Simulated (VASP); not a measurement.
Here is a VASP 6.6.1 calculation.

Contents of INCAR:

```
PREC = Accurate
ENCUT = 520
EDIFF = 1E-6
ISMEAR = 1
SIGMA = 0.1
LREAL = False
LASPH = True
NELM = 200
ALGO = Normal
ISIF = 2
LWAVE = False
LCHARG = True
LDIPOL = True
IDIPOL = 3
DIPOL = 0.5 0.5 0.506
GGA = PE
LELF = True
LVHAR = True
LVACPOTAV = True
NBANDS = 39
GGA_COMPAT = False
LMAXMIX = 6
NELMDL = -8
```

Contents of KPOINTS:

```
regular mesh
0
Gamma
  8 8 1
```

Contents of POSCAR:

```
La2Si2NiO3
1.0
    3.9524619085      0.0000000000      0.0000000000
   -1.9762309542      3.4229324203      0.0000000000
    0.0000000000      0.0000000000     19.6870244682
O La Si Ni
3 2 2 1
Direct
    0.3333333333      0.6666666667      0.3108946834
    0.0000000000      0.0000000000      0.4216601402
    0.6666666667      0.3333333333      0.5285026077
    0.6666666667      0.3333333333      0.3421557638
    0.3333333333      0.6666666667      0.4967291351
    0.6666666667      0.3333333333      0.6201713159
    0.0000000000      1.0000000000      0.6790185037
    0.3333333333      0.6666666667      0.6491179322
```

Potentials or basis: VASP PAW PBE potentials, release 64 (O, La, Si, Ni).

Command:

```sh
$ cat potpaw_PBE.64/O/POTCAR potpaw_PBE.64/La/POTCAR potpaw_PBE.64/Si/POTCAR potpaw_PBE.64/Ni/POTCAR > POTCAR
$ mpirun -np 1 vasp_std > vasp.out
```

Problem. Predict the largest force.

Solution. 0.054 eV/Å.

Problem. Predict the band gap on the k mesh.

Solution. Zero (bands 29 and 30 overlap by 0.18 eV).

Forces on the atoms (eV/Å):
```
O    0.000  0.000  0.013
O    0.000  0.000 -0.010
O    0.000  0.000 -0.054
La   0.000  0.000 -0.001
La   0.000  0.000  0.022
Si   0.000  0.000  0.050
Si   0.000  0.000 -0.016
Ni   0.000  0.000 -0.004
```

Caveat: spin-orbit coupling is left out, which moves the levels of the heavy elements. With open d or f shells a metallic result of PBE can be an artefact of self-interaction; +U or a hybrid may open a gap.

The PBE single point behind this (8 atoms in its input) took 5.2 min of wall time on one MPI rank of Intel Xeon (Emerald Rapids). The host was shared with other jobs.
